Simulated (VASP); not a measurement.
Ga3Sb2P:

```
CELL_PARAMETERS angstrom
4.23754 0.00000 0.00000
-2.11877 3.66982 0.00000
0.00000 0.00000 10.36551
ATOMIC_POSITIONS crystal
P 0.00000 0.00000 0.99961
Sb 0.33333 0.66667 0.32400
Sb 0.66667 0.33333 0.67499
Ga 0.33333 0.66667 0.06395
Ga 0.66667 0.33333 0.41766
Ga 0.00000 0.00000 0.76980
```

- Program: VASP 6.6.1
- Task: relaxation of cell and atoms
- Functional: r2SCAN
- Potentials or basis: VASP PAW PBE potentials, release 64 (P, Sb, Ga_d)
- Cutoff: 550 eV
- k mesh: 6 × 6 × 2
- Occupations: fermi-dirac, width 0.02 eV
- Spin: no spin polarisation

At the start: pressure -2.0 GPa; volume 26.87 Å³/atom.

How do energy, volume and symmetry change on relaxing?

Over 13 steps the energy falls by 6.0 meV/atom and the volume is 25.95 Å³/atom (-3.4 %); space group P3m1 (No. 156, to 0.1 Å) before and after.

Step by step:
```csv
step,energy change (eV),largest force (eV/Å),pressure (GPa),volume (Å³)
1,0.0000,0.0952,-1.97,161.19
2,-0.0307,0.0803,0.84,153.61
3,-0.0359,0.0481,0.03,155.62
4,-0.0359,0.0470,-0.02,155.73
5,-0.0360,0.0200,-0.02,155.71
6,-0.0360,0.0202,-0.01,155.70
7,-0.0361,0.0092,0.00,155.66
8,-0.0361,0.0089,0.01,155.65
9,-0.0361,0.0117,0.01,155.64
10,-0.0361,0.0104,0.00,155.64
11,-0.0361,0.0109,0.01,155.64
12,-0.0361,0.0072,0.00,155.66
13,-0.0361,0.0025,0.00,155.68
```

Final structure:
```
P Sb Ga
1.0
     4.18785    0.00000    0.00000
    -2.09392    3.62678    0.00000
     0.00000    0.00000   10.24971
P Sb Ga
1 2 3
Direct
  0.00000 0.00000 0.99933
  0.33333 0.66667 0.32416
  0.66667 0.33333 0.67490
  0.33333 0.66667 0.06457
  0.66667 0.33333 0.41764
  0.00000 0.00000 0.76940
```

Caveat: the PAW data sets were made with another functional, which shifts forces and pressure a little.

A run of the r2SCAN cell relaxation behind this (6 atoms in its input) took 64 min of wall time on one MPI rank of AMD EPYC (Zen 3). Command: `mpirun -np 1 vasp_std > vasp.out`. The host was shared with other jobs, which can slow a run.
